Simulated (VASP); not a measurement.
A run of VASP 6.6.1 is set up as follows.

File POSCAR:

```
Sn
1.0
    0.0000000000      3.2840539893      3.2840539893
    3.2840539893      0.0000000000      3.2840539893
    3.2840539893      3.2840539893      0.0000000000
Sn
2
Direct
    0.5000000000      0.5000000000      0.5000000000
    0.7500000000      0.7500000000      0.7500000000
```

The input INCAR.step1:

```
PREC = Accurate
ENCUT = 520
ISMEAR = 0
SIGMA = 0.1
LREAL = False
LASPH = True
NELM = 100
NBANDS = 21
GGA = PE
ALGO = Normal
EDIFF = 1E-4
LWAVE = True
LCHARG = False
```

INCAR.step2

```
PREC = Accurate
ENCUT = 520
EDIFF = 1E-6
ISMEAR = 0
SIGMA = 0.1
LREAL = False
LASPH = True
NELM = 100
ALGO = Normal
ISIF = 2
LWAVE = False
LCHARG = False
METAGGA = R2SCAN
LMIXTAU = True
NBANDS = 21
ISTART = 1
```

KPOINTS

```
Automatic mesh
0
Gamma
  8 8 8
```

Potentials or basis: VASP PAW PBE potentials, release 64 (Sn_d).

The run is started by

```sh
$ cat potpaw_PBE.64/Sn_d/POTCAR > POTCAR
$ cp INCAR.step1 INCAR
$ mpirun -np 1 vasp_std > vasp.out
$ cp INCAR.step2 INCAR
$ mpirun -np 1 vasp_std > vasp.out
```

Problem. Estimate the band gap on the k mesh.

Solution. Zero (filled and empty bands touch).

Problem. Predict the pressure.

Solution. -0.1 GPa.

Caveat: the PAW data sets were made with another functional, which shifts forces and pressure a little; spin-orbit coupling is left out, which moves the levels of the heavy elements.

Cost: the r2SCAN single point behind this (2 atoms in its input) took 55 s of wall time on one MPI rank of Intel Xeon 8481C. The host was shared with other jobs, which can slow a run.
